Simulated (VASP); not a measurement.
MoS2, 6 atoms in the cell. It takes space group P6_3/mmc (No. 194, hexagonal). Conventional cell: a = 3.141 Å, b = 3.141 Å, c = 12.571 Å, α = 90.00°, β = 90.00°, γ = 120.00°. Within 3.2 Å of Mo (site symmetry -6m2) lie 6 S at 2.39 Å and 6 Mo at 3.14 Å. S (site symmetry 3m) has 3 Mo at 2.39 Å and 7 S at 3.12 to 3.14 Å within 3.2 Å. 

* Program: VASP 6.6.1
* Task: single point
* Functional: PBEsol
* Potentials or basis: VASP PAW PBE potentials, release 64 (Mo_sv, S)
* Cutoff: 500 eV
* k mesh: 6 × 6 × 2
* Occupations: gaussian, width 0.01 eV
* Spin: no spin polarisation
* Dipole correction: no
* Further INCAR settings: ALGO = Normal; EDIFF = 1e-06; NBANDS = 35

Potentials or basis: VASP PAW PBE potentials, release 64 (Mo_sv, S).

Launch:

```bash
$ cat potpaw_PBE.64/Mo_sv/POTCAR potpaw_PBE.64/S/POTCAR > POTCAR
$ mpirun -np 1 vasp_std > vasp.out
```

Hardware: 1 thread of Intel Xeon 8481C, with other jobs on the host.

Problem. How long does it take, and how much memory?

Solution. Wall time 51 s on 1 thread of Intel Xeon 8481C, on a shared host, peak memory 0.23 GiB. Counts: scf iterations 15, k points 14.
